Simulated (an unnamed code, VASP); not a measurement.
## SiC: VASP beside the unnamed code

```
Si C
1.0
     3.07600    0.03076    0.03076
    -1.51136    2.64851    0.01126
     0.05048    0.05048    5.04800
Si C
2 2
Direct
  0.33333 0.66667 0.00000
  0.66667 0.33333 0.50000
  0.33333 0.66667 0.38500
  0.66667 0.33333 0.88500
```

Change from the starting cell: equal xy, yz and zx shear strains of +2 %, crystal datasets.

Alike in both runs: task electric field gradients; functional PBEsol; k mesh 15 × 15 × 8; occupations fermi-dirac, width 0.08 eV; no spin polarisation.

|  | VASP | unnamed code |
| --- | --- | --- |
| version | VASP 6.6.1 | unnamed code |
| potentials or method | VASP PAW PBE potentials, release 64 (Si, C), cutoff 520 eV | all-electron PAW with datasets made for the crystal, scalar-relativistic |

```tsv
	VASP	unnamed code	unnamed code less VASP
pressure (GPa)	0.8	0.3	-0.41
traceless stress, the component that is largest in VASP (GPa)	-4.89	-4.84	+0.042
rms of the force components (eV/Å)	0.462	0.458	-0.0037
size of Vzz on the site where it differs most (V/Å²)	17.8	16.6	-1.10
```

VASP's potentials were made for PBE, not for PBEsol. Atom by atom the forces differ by 0.004 eV/Å (rms over components). The unnamed code ran all-electron here, and VASP with PAW potentials.

How long it took:

- unnamed code: 142 s of wall time on 1 thread of an Arm Neoverse V2, started by `dft run input.yaml --threads 1 --pin off --max-ram 4096MiB --backend cpu --events-out ev --progress --plain --runs-dir out`.

Each time is that of a single run on a shared host, so it is rough. A time includes anything else that the run computed. The unnamed code was a development build.
